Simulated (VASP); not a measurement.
# FeO (P-1) in VASP: single point with PBEsol

Aim: the single point of FeO with PBEsol.

Program: VASP 6.6.1. These are calculated values, not measurements. Logs are shortened: lines on timing, memory, paths and dates and some standing lists are left out, and cuts for length are marked.

### 1 The cell of the first run

The typed cell holds 4 atoms: a = 3.049 Å, b = 3.084 Å, c = 5.275 Å, α = 87.04°, β = 88.50°, γ = 60.44°.

### 2 Single point, PBEsol

Input file INCAR:

```
SYSTEM = FeO
PREC = Accurate
ENCUT = 600
EDIFF = 1E-6
ISMEAR = 0
SIGMA = 0.1
LREAL = .FALSE.
LASPH = .TRUE.
NELM = 120
ALGO = Normal
ISIF = 2
LWAVE = .FALSE.
LCHARG = .FALSE.
GGA = PS
NBANDS = 22
GGA_COMPAT = .FALSE.
```

Input file KPOINTS:

```
regular mesh
0
G
  16 16 8
  0 0 0
```

Input file POSCAR:

```
FeO
1.0
    3.0488587354      0.0000000000      0.0000000000
    1.5215942087      2.6823606015      0.0000000000
    0.1382020491      0.2344548864      5.2676308955
Fe O
2 2
Direct
    0.5000000000      0.5000000000      0.0000000000
    0.5000000000      0.5000000000      0.5000000000
    0.1637630000      0.1709330000      0.2557010000
    0.8362370000      0.8290670000      0.7442990000
```

Potentials or basis: VASP PAW PBE potentials, release 64 (Fe, O).

Run with:

```console
$ cat potpaw_PBE.64/Fe/POTCAR potpaw_PBE.64/O/POTCAR > POTCAR
$ mpirun -np 1 vasp_std > vasp.out
```

OUTCAR:

```text
SYSTEM = FeO
   PREC = Accurate
   ENCUT = 600
   EDIFF = 1E-6
   ISMEAR = 0
   LREAL = .FALSE.
   LASPH = .TRUE.
   NELM = 120
   ISIF = 2
   GGA = PS

 ion  position               nearest neighbor table
   1  0.500  0.500  0.000-   3 2.17   4 2.17   3 2.22   4 2.22   4 2.30   3 2.30   2 2.64   2 2.64

   2  0.500  0.500  0.500-   3 2.17   4 2.17   3 2.18   4 2.18   3 2.23   4 2.23   1 2.64   1 2.64

   3  0.164  0.171  0.256-   2 2.17   1 2.17   2 2.18   1 2.22   2 2.23   1 2.30
   4  0.836  0.829  0.744-   2 2.17   1 2.17   2 2.18   1 2.22   2 2.23   1 2.30

  LATTYP: Found a triclinic cell.
 ALAT       =     3.0838786183
 B/A-ratio  =     0.9886442084
 C/A-ratio  =     1.7103970140
 COS(alpha) =     0.0262011454
 COS(beta)  =     0.0515897754
 COS(gamma) =     0.4934027558

  Lattice vectors:

 A1 = (  -1.5215942087,  -2.6823606015,   0.0000000000)
 A2 = (  -3.0488587354,   0.0000000000,   0.0000000000)
 A3 = (  -0.1382020491,  -0.2344548864,  -5.2676308955)

Analysis of symmetry for initial positions (statically):
=====================================================================
 Subroutine PRICEL returns:
 Original cell was already a primitive cell.

 Routine SETGRP: Setting up the symmetry group for a
 triclinic supercell.

 Subroutine GETGRP returns: Found  2 space group operations
 (whereof  2 operations were pure point group operations)
 out of a pool of  2 trial point group operations.

The static configuration has the point symmetry S_2 .

Analysis of symmetry for dynamics (positions and initial velocities):
=====================================================================
 Subroutine PRICEL returns:
 Original cell was already a primitive cell.

 Routine SETGRP: Setting up the symmetry group for a
 triclinic supercell.

 Subroutine GETGRP returns: Found  2 space group operations
 (whereof  2 operations were pure point group operations)
 out of a pool of  2 trial point group operations.

The dynamic configuration has the point symmetry S_2 .

 Subroutine INISYM returns: Found  2 space group operations
 (whereof  2 operations are pure point group operations),
 and found     1 'primitive' translations

----------------------------------------------------------------------------------------

                                     Primitive cell

  volume of cell :      43.0794

  direct lattice vectors                    reciprocal lattice vectors
     3.048858735  0.000000000  0.000000000     0.327991582 -0.186056301 -0.000324112
[... 92 lines left out ...]
   EDIFFG = 0.1E-04   stopping-criterion for IOM
   NSW    =      0    number of steps for IOM
   IBRION =     -1    ionic relax: 0-MD 1-quasi-New 2-CG
   NFREE  =      0    steps in history (QN), initial steepest desc. (CG)
   ISIF   =      2    stress and relaxation
   ISYM   =      2    0-nonsym 1-usesym 2-fastsym
   POTIM  = 0.5000    time-step for ionic-motion
   TEBEG  =    0.0;   TEEND  =   0.0 temperature during run
   PSTRESS=    0.0 pullay stress
   NELECT =      28.0000    total number of electrons
   NUPDOWN=      -1.0000    fix difference up-down
   EMIN   =  10.00;   EMAX   =-10.00  energy-range for DOS
   EFERMI =   0.00;   METHOD = LEGACY
   ISMEAR =     0;   SIGMA  =   0.10  broadening in eV -4-tet -1-fermi 0-gaus
   EFERMI_NEDOS =   21; number of points for ismear=-14 and -15
   IALGO  =     38    algorithm
   IMIX   =      4    mixing-type and parameters
     AMIX     =   0.40;   BMIX     =  1.00
     AMIX_MAG =   1.60;   BMIX_MAG =  1.00
  volume/ion in A,a.u.               =      10.77        72.68
  Fermi-wavevector in a.u.,A,eV,Ry     =   1.418091  2.679804 27.361090  2.010983
  Thomas-Fermi vector in A             =   2.539253
   LORBIT       =      0    0 simple, 1 ext, 2 COOP (PROOUT), +10 PAW based schemes
   GGA     = PS    functional components
   LHFCALC =     F    Hartree Fock is set to
   AEXX    =    0.0000 exact exchange contribution
   IVDW    =     0    specifies the selected vdW correction
   LEPSILON=     F    determine dielectric tensor
   LRPA    =     F    only Hartree local field effects (RPA)
 non-spin polarized calculation
 Gauss-broadening in eV      SIGMA  =   0.10
  energy-cutoff  :      600.00
  volume of cell :       43.08
 maximum number of plane-waves:      1457
   NGX = 13   NGY = 13   NGZ = 21

 number of electron      28.0000010 magnetization

 Free energy of the ion-electron system (eV)
  ---------------------------------------------------
  ext. energy  EPLUGINS =         0.00000000
  ---------------------------------------------------
  free energy    TOTEN  =       -28.70592886 eV

  energy without entropy =      -28.64828832  energy(sigma->0) =      -28.67710859

 E-fermi :   4.4622     XC(G=0): -12.0487

 val. band max:        4.4620458703   @ k =   0.1250   0.1250   0.3750
 cond. band min:       4.4623079223   @ k =  -0.1875  -0.1875   0.2500
 fundamental gap:      0.0002620521
 Fermi energy:         4.4622421696

 k-point     1 :       0.0000    0.0000    0.0000
  band No.  band energies     occupation
      1     -15.3248      2.00000
      2     -14.4615      2.00000
      3      -3.0354      2.00000
      4      -0.5006      2.00000
      5      -0.4784      2.00000
      6       0.9284      2.00000
[... 589 lines left out ...]
     21      12.5178      0.00000
     22      16.4492      0.00000

 [... further k-points ...]

------------------------ aborting loop because EDIFF is reached ----------------------------------------

  FORCE on cell =-STRESS in cart. coord.  units (eV):
  Direction    XX          YY          ZZ          XY          YZ          ZX
  --------------------------------------------------------------------------------------
  -------------------------------------------------------------------------------------
  Total      -10.3640885     -9.9770307    -12.1983151      0.0693168      0.6541407      0.2847395
  in kB     -385.4534140   -371.0582488   -453.6705936      2.5779790     24.3283102     10.5898190
  external PRESSURE =    -403.3940854 kB  Pullay stress =       0.0000000 kB

 VOLUME and BASIS-vectors are now :
 -----------------------------------------------------------------------------
  energy-cutoff  :      600.00
  volume of cell :       43.08
      direct lattice vectors                 reciprocal lattice vectors
     3.048858735  0.000000000  0.000000000     0.327991582 -0.186056301 -0.000324112
     1.521594209  2.682360602  0.000000000     0.000000000  0.372805953 -0.016593072
     0.138202049  0.234454886  5.267630895     0.000000000  0.000000000  0.189838662

 POSITION                                       TOTAL-FORCE (eV/Angst)
 -----------------------------------------------------------------------------------
      2.28523      1.34118      0.00000        -0.000000     -0.000000      0.000000
      2.35433      1.45841      2.63382        -0.000000     -0.000000      0.000000
      0.79472      0.51845      1.34694         0.008779      0.095523      0.063828
      3.91394      2.39836      3.92069        -0.008779     -0.095523     -0.063828
 -----------------------------------------------------------------------------------
    total drift:                                0.000000     -0.000000      0.000000

  FREE ENERGIE OF THE ION-ELECTRON SYSTEM (eV)
  ---------------------------------------------------
  free  energy   TOTEN  =       -28.7059288578 eV

  energy  without entropy=      -28.6482883176  energy(sigma->0) =      -28.67710859
```

OSZICAR:

```text
N       E                     dE             d eps       ncg     rms          rms(c)
DAV:   1     0.251583140295E+03    0.25158E+03   -0.14513E+04 45312   0.168E+03
DAV:   2    -0.235570717651E+01   -0.25394E+03   -0.23616E+03 46000   0.356E+02
DAV:   3    -0.327096799533E+02   -0.30354E+02   -0.28158E+02 56182   0.136E+02
DAV:   4    -0.338047828014E+02   -0.10951E+01   -0.10872E+01 50020   0.287E+01
DAV:   5    -0.338278820510E+02   -0.23099E-01   -0.23082E-01 54206   0.385E+00    0.181E+01
DAV:   6    -0.359217358082E+02   -0.20939E+01   -0.58827E+01 63580   0.984E+01    0.319E+01
DAV:   7    -0.296948594469E+02    0.62269E+01   -0.57261E+01 59736   0.973E+01    0.234E+01
DAV:   8    -0.294124043408E+02    0.28246E+00   -0.17336E+01 64346   0.242E+01    0.148E+01
DAV:   9    -0.287405842688E+02    0.67182E+00   -0.31168E+00 72236   0.166E+01    0.289E+00
DAV:  10    -0.287235178368E+02    0.17066E-01   -0.20236E-01 51412   0.348E+00    0.156E+00
DAV:  11    -0.287056617338E+02    0.17856E-01   -0.30849E-02 70614   0.244E+00    0.586E-01
DAV:  12    -0.287057266842E+02   -0.64950E-04   -0.70306E-03 68622   0.959E-01    0.262E-01
DAV:  13    -0.287059887106E+02   -0.26203E-03   -0.95437E-04 62782   0.425E-01    0.137E-01
DAV:  14    -0.287059561596E+02    0.32551E-04   -0.16007E-04 59814   0.132E-01    0.635E-02
DAV:  15    -0.287059332953E+02    0.22864E-04   -0.56597E-05 60304   0.101E-01    0.258E-02
DAV:  16    -0.287059289749E+02    0.43204E-05   -0.87024E-06 56224   0.406E-02    0.923E-03
DAV:  17    -0.287059288578E+02    0.11705E-06   -0.40610E-06 33750   0.157E-02
   1 F= -.28705929E+02 E0= -.28677109E+02  d E =-.576405E-01
```

It took 21 min on 1 thread of Intel Xeon 6975P-C (Granite Rapids), shared host; peak memory 1 GiB.

Results:

- Free energy: -28.7059 eV
- Pressure: -40.3 GPa
- Largest force: 0.115 eV/Å
- Band gap on the k mesh: zero (bands 14 and 15 overlap by 0.42 eV)

Forces on the atoms (eV/Å):
```
Fe   0.000  0.000  0.000
Fe   0.000  0.000  0.000
O    0.009  0.096  0.064
O   -0.009 -0.096 -0.064
```

Levels at points of the mesh, in eV from the Fermi level:
| k point | band 11 | band 12 | band 13 | band 14 | band 15 | band 16 | band 17 | band 18 |
| --- | --- | --- | --- | --- | --- | --- | --- | --- |
| (0.00, 0.00, 0.00) | -1.04 | -0.96 | -0.88 | -0.16 | -0.13 | 0.46 | 0.72 | 1.26 |
| (0.50, 0.00, 0.00) | -0.44 | -0.21 | -0.14 | -0.08 | 0.09 | 0.32 | 1.24 | 1.46 |
| (0.00, 0.50, 0.00) | -0.37 | -0.26 | -0.15 | -0.12 | 0.09 | 0.33 | 1.29 | 1.39 |
| (0.50, 0.50, 0.00) | -0.39 | -0.27 | -0.11 | -0.08 | 0.09 | 0.33 | 1.29 | 1.43 |
| (0.00, 0.00, 0.50) | -0.78 | -0.70 | -0.69 | -0.68 | 0.26 | 0.46 | 0.51 | 0.64 |
| (0.50, 0.00, 0.50) | -0.15 | -0.12 | -0.03 | 0.00 | 0.39 | 0.55 | 0.61 | 0.65 |
| (0.00, 0.50, 0.50) | -0.15 | -0.09 | -0.05 | -0.01 | 0.47 | 0.51 | 0.54 | 0.66 |
| (0.50, 0.50, 0.50) | -0.13 | -0.12 | -0.04 | -0.01 | 0.37 | 0.59 | 0.63 | 0.63 |

Caveat: the stress differs along the axes, from -45 to -37 GPa; the PAW data sets were made with another functional, which shifts forces and pressure a little; the run has no spin polarisation; semilocal functionals often make such compounds metallic where correlation or magnetic order opens a gap, which also shifts bond lengths. Spin polarisation is off, so any magnetic state and its effect on volume and gap are missing.
